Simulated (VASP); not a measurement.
# Li (P6/mmm) in VASP: further runs

Li is run at these levels: LDA; tasks: relaxation of cell and atoms, single point.

Program: VASP 6.6.1. These are calculated values, not measurements. Logs are shortened: lines on timing, memory, paths and dates and some standing lists are left out, and cuts for length are marked.

### 1 The cell of the first run

It takes space group P6/mmm (No. 191, hexagonal). The conventional cell has a = 4.357 Å, b = 4.357 Å, c = 2.702 Å, α = 90.00°, β = 90.00°, γ = 120.00°. Within 3.6 Å of Li (site symmetry 6/mmm) lie 14 Li at 2.70 to 2.86 Å. Li (site symmetry -6m2) has 11 Li at 2.52 to 2.86 Å within 3.3 Å.

This isn't the form of Li at room conditions, which is bcc.

### 2 Relaxation of cell and atoms, LDA, target pressure 5.6 GPa, at which the enthalpy is minimised

Input file INCAR:

```
ALGO = Normal
EDIFF = 1E-6
EDIFFG = -0.005
ENCUT = 600
GGA = CA
IBRION = 2
ISIF = 3
ISMEAR = -1
LASPH = True
LCHARG = False
LREAL = False
LWAVE = False
NELM = 80
NSW = 60
PREC = Accurate
PSTRESS = 56.0
SIGMA = 0.08
```

Input file KPOINTS:

```
k-points
0
Gamma
  8 8 12
```

Input file POSCAR:

```
Li
1.0
    4.3574790121      0.0000000000      0.0000000000
   -2.1787395061      3.7736875210      0.0000000000
    0.0000000000      0.0000000000      2.7016369875
Li
3
Direct
    0.0000000000      0.0000000000      0.0000000000
    0.3333333333      0.6666666667      0.5000000000
    0.6666666667      0.3333333333      0.5000000000
```

Potentials or basis: VASP PAW LDA potentials, release 64 (Li_sv).

Started as:

```sh
> cat potpaw_LDA.64/Li_sv/POTCAR > POTCAR
> mpirun -np 1 vasp_std > vasp.out
```

OUTCAR:

```text
EDIFF = 1E-6
   EDIFFG = -0.005
   ENCUT = 600
   GGA = CA
   IBRION = 2
   ISIF = 3
   ISMEAR = -1
   LASPH = True
   LREAL = False
   NELM = 80
   NSW = 60
   PREC = Accurate
   PSTRESS = 56.0

 ion  position               nearest neighbor table
   1  0.000  0.000  0.000-
   2  0.333  0.667  0.500-   3 2.52   3 2.52   3 2.52
   3  0.667  0.333  0.500-   2 2.52   2 2.52   2 2.52

  LATTYP: Found a hexagonal cell.
 ALAT       =     4.3574790121
 C/A-ratio  =     0.6200000000

  Lattice vectors:

 A1 = (   4.3574790121,   0.0000000000,   0.0000000000)
 A2 = (  -2.1787395061,   3.7736875210,   0.0000000000)
 A3 = (   0.0000000000,   0.0000000000,   2.7016369875)

Analysis of symmetry for initial positions (statically):
=====================================================================
 Subroutine PRICEL returns:
 Original cell was already a primitive cell.

 Routine SETGRP: Setting up the symmetry group for a
 hexagonal supercell.

 Subroutine GETGRP returns: Found 24 space group operations
 (whereof 24 operations were pure point group operations)
 out of a pool of 24 trial point group operations.

The static configuration has the point symmetry D_6h.

Analysis of symmetry for dynamics (positions and initial velocities):
=====================================================================
 Subroutine PRICEL returns:
 Original cell was already a primitive cell.

 Routine SETGRP: Setting up the symmetry group for a
 hexagonal supercell.

 Subroutine GETGRP returns: Found 24 space group operations
 (whereof 24 operations were pure point group operations)
 out of a pool of 24 trial point group operations.

The dynamic configuration has the point symmetry D_6h.

 Subroutine INISYM returns: Found 24 space group operations
 (whereof 24 operations are pure point group operations),
 and found     1 'primitive' translations

----------------------------------------------------------------------------------------

                                     Primitive cell

  volume of cell :      44.4251

  direct lattice vectors                    reciprocal lattice vectors
     4.357479012  0.000000000  0.000000000     0.229490491  0.132496397  0.000000000
[... 97 lines left out ...]
   TEBEG  =    0.0;   TEEND  =   0.0 temperature during run
   PSTRESS=   56.0 pullay stress
   NELECT =       9.0000    total number of electrons
   NUPDOWN=      -1.0000    fix difference up-down
   EMIN   =  10.00;   EMAX   =-10.00  energy-range for DOS
   EFERMI =   0.00;   METHOD = LEGACY
   ISMEAR =    -1;   SIGMA  =   0.08  broadening in eV -4-tet -1-fermi 0-gaus
   EFERMI_NEDOS =   21; number of points for ismear=-14 and -15
   IALGO  =     38    algorithm
   IMIX   =      4    mixing-type and parameters
     AMIX     =   0.40;   BMIX     =  1.00
     AMIX_MAG =   1.60;   BMIX_MAG =  1.00
  volume/ion in A,a.u.               =      14.81        99.93
  Fermi-wavevector in a.u.,A,eV,Ry     =   0.961493  1.816959 12.578169  0.924469
  Thomas-Fermi vector in A             =   2.090870
   LORBIT       =      0    0 simple, 1 ext, 2 COOP (PROOUT), +10 PAW based schemes
   GGA     = CA    functional components
   LHFCALC =     F    Hartree Fock is set to
   AEXX    =    0.0000 exact exchange contribution
   IVDW    =     0    specifies the selected vdW correction
   LEPSILON=     F    determine dielectric tensor
   LRPA    =     F    only Hartree local field effects (RPA)
 conjugate gradient relaxation of ions
 non-spin polarized calculation
  energy-cutoff  :      600.00
  volume of cell :       44.43
 maximum number of plane-waves:      1517
 NGX is ok and might be reduce to    36

--------------------------------------- Ionic step        1  -------------------------------------------

 number of electron       8.9999998 magnetization

 Free energy of the ion-electron system (eV)
  ---------------------------------------------------
  ext. energy  EPLUGINS =         0.00000000
  ---------------------------------------------------
  free energy    TOTEN  =        -5.90986885 eV

  energy without entropy =       -5.88195618  energy(sigma->0) =       -5.89591252

------------------------ aborting loop because EDIFF is reached ----------------------------------------

  FORCE on cell =-STRESS in cart. coord.  units (eV):
  Direction    XX          YY          ZZ          XY          YZ          ZX
  --------------------------------------------------------------------------------------
  -------------------------------------------------------------------------------------
  Total        1.7809625      1.7809625      1.0343534     -0.0000000      0.0000000      0.0000000
  in kB       64.2298833     64.2298833     37.3036454     -0.0000000      0.0000000      0.0000000
  external PRESSURE =      -0.7455293 kB  Pullay stress =      56.0000000 kB
[... 182 lines left out ...]
--------------------------------------- Ionic step        6  -------------------------------------------

 number of electron       9.0000015 magnetization

 Free energy of the ion-electron system (eV)
  ---------------------------------------------------
  ext. energy  EPLUGINS =         0.00000000
  ---------------------------------------------------
  free energy    TOTEN  =        -5.91810439 eV

  energy without entropy =       -5.88701607  energy(sigma->0) =       -5.90256023

 E-fermi :   1.6306     XC(G=0):  -8.0005

 val. band max:        1.6125032968   @ k =   0.3750   0.1250   0.4167
 cond. band min:       1.6477024324   @ k =   0.3750   0.1250   0.3333
 fundamental gap:      0.0351991356
 Fermi energy:         1.6306343550

 k-point     1 :       0.0000    0.0000    0.0000
  band No.  band energies     occupation
      1     -43.5766      2.00000
      2     -43.5034      2.00000
      3     -43.4161      2.00000
      4      -2.1967      2.00000
      5       4.0328      0.00000
      6       4.0328      0.00000
      7       4.0889      0.00000
      8       4.0889      0.00000
[... 243 lines left out ...]
 k-point    24 :       0.3750    0.0000    0.1667
  band No.  band energies     occupation
      1     -43.5443      2.00000
      2     -43.5110      2.00000
      3     -43.4104      2.00000
      4      -0.8631      2.00000
      5       0.8261      1.99991
      6       2.3291      0.00032
      7       5.9699      0.00000
      8       9.7377      0.00000

 [... further k-points ...]

------------------------ aborting loop because EDIFF is reached ----------------------------------------

  FORCE on cell =-STRESS in cart. coord.  units (eV):
  Direction    XX          YY          ZZ          XY          YZ          ZX
  --------------------------------------------------------------------------------------
  -------------------------------------------------------------------------------------
  Total        1.5518275      1.5518275      1.5378858     -0.0000000     -0.0000000      0.0000000
  in kB       56.2502810     56.2502810     55.7449259     -0.0000000     -0.0000000      0.0000000
  external PRESSURE =       0.0818293 kB  Pullay stress =      56.0000000 kB
[... 22 lines left out ...]
  energy  without entropy=       -5.8870160693  energy(sigma->0) =       -5.90256023

  enthalpy is  TOTEN    =        -4.3731816454 eV   P V=        1.5449227418

 reached required accuracy - stopping structural energy minimisation
```

OSZICAR:

```text
N       E                     dE             d eps       ncg     rms          rms(c)
DAV:   1     0.109928039027E+02    0.10993E+02   -0.43253E+03  1120   0.112E+03
DAV:   2    -0.284075188471E+01   -0.13834E+02   -0.13468E+02  1496   0.108E+02
DAV:   3    -0.565581675262E+01   -0.28151E+01   -0.27979E+01  1712   0.506E+01
[... 34 lines left out ...]
DAV:   1    -0.591810751366E+01   -0.21859E-02   -0.44640E-04  1616   0.276E-01    0.382E-02
DAV:   2    -0.591811199497E+01   -0.44813E-05   -0.12838E-04  1272   0.107E-01    0.308E-02
DAV:   3    -0.591811407717E+01   -0.20822E-05   -0.58048E-05  2208   0.574E-02    0.352E-02
DAV:   4    -0.591810417458E+01    0.99026E-05   -0.13128E-05  1936   0.390E-02    0.243E-03
DAV:   5    -0.591810438723E+01   -0.21265E-06   -0.18544E-06   864   0.126E-02
   6 F= -.43731816E+01 E0= -.43576375E+01  d E =-.138835E-04
```

CONTCAR:

```text
Li
   1.00000000000000
     4.4423926802763569   -0.0000000000120031    0.0000000000000000
    -2.2211963401995476    3.8472249148030548   -0.0000000000000000
     0.0000000000000000   -0.0000000000000000    2.5862160352414292
  Li
     3
Direct
     1.0000000000000000    1.0000000000000000    0.0000000000000000
     0.3333333332999970    0.6666666667000030    0.5000000000000000
     0.6666666667000030    0.3333333332999970    0.5000000000000000

  0.00000000E+00  0.00000000E+00  0.00000000E+00
  0.00000000E+00  0.00000000E+00  0.00000000E+00
  0.00000000E+00  0.00000000E+00  0.00000000E+00
```

Wall time 28 s (1 thread of Intel Xeon 6975P-C (Granite Rapids), shared host); peak memory 0.15 GiB.

Results:

```
Free energy                                                : -5.9181 eV
Relaxed volume                                             : 14.73 Å³/atom
Relaxed cell                                               : a = 4.442 Å, b = 4.442 Å, c = 2.586 Å, α = 90.00°, β = 90.00°, γ = 120.00°
Space group after relaxing (to 0.1 Å)                      : P6/mmm (No. 191)
Energy change on relaxing (the run minimises the enthalpy) : -2.7 meV/atom
Ionic steps                                                : 6
Pressure after relaxing                                    : 5.6 GPa
Band gap on the k mesh                                     : zero (an odd number of electrons rules out a gap without spin polarisation)
```

Step by step:
```
step  energy change (eV)  largest force (eV/Å)  pressure (GPa)  volume (Å³)
   1              0.0000                0.0000            5.53        44.43
   2             -0.0038                0.0000            5.54        44.38
   3             -0.0078                0.0000            5.62        44.22
   4             -0.0058                0.0000            5.66        44.13
   5             -0.0061                0.0000            5.66        44.14
   6             -0.0082                0.0000            5.61        44.20
```

Final structure:
```
Li
1.0
     4.44239    0.00000    0.00000
    -2.22120    3.84722    0.00000
     0.00000    0.00000    2.58622
Li
3
Direct
  0.00000 0.00000 0.00000
  0.33333 0.66667 0.50000
  0.66667 0.33333 0.50000
```

Caveat: the cutoff is under 1.25 times the usual one of these potentials, so pressure, stress and relaxed cells hold a basis-set (Pulay) error; the cell is relaxed towards a set pressure, so the run minimises the enthalpy, not the energy.

### 3 Relaxation of cell and atoms, LDA, target pressure 5.6 GPa, at which the enthalpy is minimised

Input file INCAR:

```
  PREC = Accurate
  ENCUT = 600
  EDIFF = 1E-6
  ISMEAR = -1
  SIGMA = 0.08
  LREAL = False
  LASPH = True
  NELM = 100
  ALGO = Normal
  ISIF = 3
  LWAVE = False
  LCHARG = False
  GGA = CA
  IBRION = 2
  NSW = 32
  EDIFFG = -0.005
  PSTRESS = 56.0
```

Input file KPOINTS:

```
Automatic mesh
0
Gamma
  8 8 12
```

Input file POSCAR:

```
Li
1.0
    4.4514862324      0.0000000000      0.0000000000
   -2.2257431162      3.8551001618      0.0000000000
    0.0000000000      0.0000000000      2.5931782329
Li
3
Direct
    0.0000000000      0.0000000000      0.0000000000
    0.3333333333      0.6666666667      0.5000000000
    0.6666666667      0.3333333333      0.5000000000
```

Potentials or basis: VASP PAW LDA potentials, release 64 (Li_sv).

Started as:

```sh
> cat potpaw_LDA.64/Li_sv/POTCAR > POTCAR
> mpirun -np 1 vasp_std > vasp.out
```

Run time: 18 s. Hardware: 1 thread of Intel Xeon 6975P-C (Granite Rapids), shared host; peak memory 0.15 GiB.

Results (log left out):

| Property | Result |
| --- | --- |
| Free energy | -5.9178 eV |
| Relaxed volume | 14.73 Å³/atom |
| Relaxed cell | a = 4.442 Å, b = 4.442 Å, c = 2.587 Å, α = 90.00°, β = 90.00°, γ = 120.00° |
| Space group after relaxing (to 0.1 Å) | P6/mmm (No. 191) |
| Energy change on relaxing (the run minimises the enthalpy) | +3.4 meV/atom |
| Ionic steps | 3 |
| Pressure after relaxing | 5.6 GPa |
| Band gap on the k mesh | zero (an odd number of electrons rules out a gap without spin polarisation) |

Step by step:
| step | energy change (eV) | largest force (eV/Å) | pressure (GPa) | volume (Å³) |
| --- | --- | --- | --- | --- |
| 1 | 0.0000 | 0.0000 | 5.40 | 44.50 |
| 2 | 0.0040 | 0.0000 | 5.48 | 44.38 |
| 3 | 0.0103 | 0.0000 | 5.61 | 44.20 |

Final structure:
```xyz
3
Lattice="4.4416 0.0000 0.0000 -2.2208 3.8465 0.0000 0.0000 0.0000 2.5873" Properties=species:S:1:pos:R:3 pbc="T T T"
Li    0.0000    0.0000    0.0000
Li    0.0000    2.5643    1.2936
Li    2.2208    1.2822    1.2936
```

Levels at points of the mesh, in eV from the Fermi level:
```
           k point  band 2  band 3  band 4  band 5  band 6  band 7
(0.00, 0.00, 0.00)  -45.13  -45.05   -3.83    2.40    2.40    2.46
(0.50, 0.00, 0.00)  -45.16  -45.05   -2.22   -2.18   -0.07    4.34
(0.00, 0.00, 0.50)  -45.10  -45.01   -0.64    0.40    6.53    6.64
(0.50, 0.00, 0.50)  -45.12  -45.01    0.59    0.82    2.43    4.21
```

Caveat: the cutoff is under 1.25 times the usual one of these potentials, so pressure, stress and relaxed cells hold a basis-set (Pulay) error; the cell is relaxed towards a set pressure, so the run minimises the enthalpy, not the energy.

### 4 Single point, LDA

Input file INCAR:

```
SYSTEM = Li
PREC = Accurate ; ENCUT = 520
EDIFF = 1E-7 ; ISMEAR = -1
SIGMA = 0.08 ; LREAL = .False.
LASPH = .True. ; NELM = 100
ALGO = Normal ; ISIF = 2
LWAVE = .False. ; LCHARG = .False.
NBANDS = 12
```

Input file KPOINTS:

```
Automatic mesh
0
Gamma
  8 8 12
  0 0 0
```

POSCAR is that of step 3.

Started as:

```sh
> cat potpaw_LDA.64/Li_sv/POTCAR > POTCAR
> mpirun -np 1 vasp_std > vasp.out
```

It took 14 s on 1 thread of Intel Xeon Platinum 8488C (Sapphire Rapids), shared host; peak memory 0.15 GiB.

Results (log left out):

- Free energy: -5.9285 eV
- Band gap on the k mesh: zero (an odd number of electrons rules out a gap without spin polarisation)

Levels at points of the mesh, in eV from the Fermi level:
| k point | band 2 | band 3 | band 4 | band 5 | band 6 | band 7 |
| --- | --- | --- | --- | --- | --- | --- |
| (0.00, 0.00, 0.00) | -45.15 | -45.06 | -3.82 | 2.40 | 2.40 | 2.45 |
| (0.50, 0.00, 0.00) | -45.17 | -45.07 | -2.21 | -2.18 | -0.06 | 4.31 |
| (0.00, 0.00, 0.50) | -45.11 | -45.03 | -0.64 | 0.39 | 6.50 | 6.61 |
| (0.50, 0.00, 0.50) | -45.13 | -45.03 | 0.59 | 0.82 | 2.42 | 4.18 |

Caveat: the cutoff is under 1.25 times the usual one of these potentials, so pressure, stress and relaxed cells hold a basis-set (Pulay) error.

### 5 Single point, LDA

Input file INCAR:

```
  PREC = Accurate
  ENCUT = 520
  EDIFF = 1E-7
  ISMEAR = -1
  SIGMA = 0.08
  LREAL = False
  LASPH = True
  NELM = 80
  ALGO = Normal
  ISIF = 2
  LWAVE = False
  LCHARG = True
  LELF = True
  LVHAR = True
  NBANDS = 12
```

Input file KPOINTS:

```
Automatic mesh
0
Gamma
  8 8 12
```

POSCAR, as its differences from that of step 4:

```diff
@@ -2,3 +2,3 @@
 1.0
-    4.4514862324      0.0000000000      0.0000000000
+    4.4514862323      0.0000000000      0.0000000000
    -2.2257431162      3.8551001618      0.0000000000
```

Potentials or basis: VASP PAW LDA potentials, release 64 (Li_sv).

Started as:

```sh
> cat potpaw_LDA.64/Li_sv/POTCAR > POTCAR
> mpirun -np 1 vasp_std > vasp.out
```

OUTCAR:

```text
PREC = Accurate
   ENCUT = 520
   EDIFF = 1E-7
   ISMEAR = -1
   LREAL = False
   LASPH = True
   NELM = 80
   ISIF = 2

 ion  position               nearest neighbor table
   1  0.000  0.000  0.000-
   2  0.333  0.667  0.500-   3 2.57   3 2.57   3 2.57
   3  0.667  0.333  0.500-   2 2.57   2 2.57   2 2.57

  LATTYP: Found a hexagonal cell.
 ALAT       =     4.4514862323
 C/A-ratio  =     0.5825421213

  Lattice vectors:

 A1 = (   4.4514862323,   0.0000000000,   0.0000000000)
[... 549 lines left out ...]

  FORCE on cell =-STRESS in cart. coord.  units (eV):
  Direction    XX          YY          ZZ          XY          YZ          ZX
  --------------------------------------------------------------------------------------
  -------------------------------------------------------------------------------------
  Total        1.5176962      1.5176962      1.5146143     -0.0000000     -0.0000000     -0.0000000
  in kB       54.6414694     54.6414694     54.5305096     -0.0000000     -0.0000000     -0.0000000
  external PRESSURE =      54.6044828 kB  Pullay stress =       0.0000000 kB

 VOLUME and BASIS-vectors are now :
 -----------------------------------------------------------------------------
  energy-cutoff  :      520.00
  volume of cell :       44.50
      direct lattice vectors                 reciprocal lattice vectors
     4.451486232  0.000000000  0.000000000     0.224644073  0.129698316  0.000000000
    -2.225743116  3.855100162  0.000000000     0.000000000  0.259396633  0.000000000
     0.000000000  0.000000000  2.593178233     0.000000000  0.000000000  0.385627176

 POSITION                                       TOTAL-FORCE (eV/Angst)
 -----------------------------------------------------------------------------------
      0.00000      0.00000      0.00000        -0.000000      0.000000      0.000000
     -0.00000      2.57007      1.29659         0.000000     -0.000000      0.000000
      2.22574      1.28503      1.29659        -0.000000      0.000000     -0.000000
 -----------------------------------------------------------------------------------
    total drift:                                0.000000      0.000000     -0.000000

  FREE ENERGIE OF THE ION-ELECTRON SYSTEM (eV)
  ---------------------------------------------------
  free  energy   TOTEN  =        -5.9285486532 eV

  energy  without entropy=       -5.8974499384  energy(sigma->0) =       -5.91299930
```

stdout:

```text
POSCAR found type information on POSCAR Li
 POSCAR found :  1 types and       3 ions
 scaLAPACK will be used
 LDA part: xc-table for (Slater(with rela. corr.)+CA(PZ))
 , standard interpolation
 POSCAR, INCAR and KPOINTS ok, starting setup
 FFT: planning ... GRIDC
 FFT: planning ... GRID_SOFT
 FFT: planning ... GRID
 WAVECAR not read
 entering main loop
```

Run time: 11 s. Hardware: 1 thread of Intel Xeon 8481C, shared host; peak memory 0.15 GiB.

What came out:

| Property | Result |
| --- | --- |
| Free energy | -5.9285 eV |
| Band gap on the k mesh | zero (an odd number of electrons rules out a gap without spin polarisation) |

Caveat: the cutoff is under 1.25 times the usual one of these potentials, so pressure, stress and relaxed cells hold a basis-set (Pulay) error.

### 6 Overview

| task | cell | cutoff (eV) | gap on the mesh (eV) | pressure (GPa) |
| --- | --- | --- | --- | --- |
| relaxation of cell and atoms | relaxed to 5.6 GPa from a = 4.357, b = 4.357, c = 2.702 Å, angles 90.0, 90.0, 120.0°, 3 atoms | 600 | none | 5.6 |
| relaxation of cell and atoms | relaxed to 5.6 GPa from a = 4.451, b = 4.451, c = 2.593 Å, angles 90.0, 90.0, 120.0°, 3 atoms | 600 | none | 5.6 |
| single point | a = 4.451, b = 4.451, c = 2.593 Å, angles 90.0, 90.0, 120.0°, 3 atoms | 520 | none | - |

Alike in all rows: level LDA; potentials or basis VASP PAW LDA potentials, release 64 (Li_sv); no spin polarisation; k mesh 8 × 8 × 12; smearing fermi-dirac 0.08 eV.

Caveats: the cutoff is under 1.25 times the usual one of these potentials, so pressure, stress and relaxed cells hold a basis-set (Pulay) error; the cell is relaxed towards a set pressure, so the run minimises the enthalpy, not the energy (at least some runs).

Total energies depend on the potentials used, so only differences within one code and one set of settings carry meaning.

The gap in the log of VASP goes by the Fermi energy; the results here count the filled bands.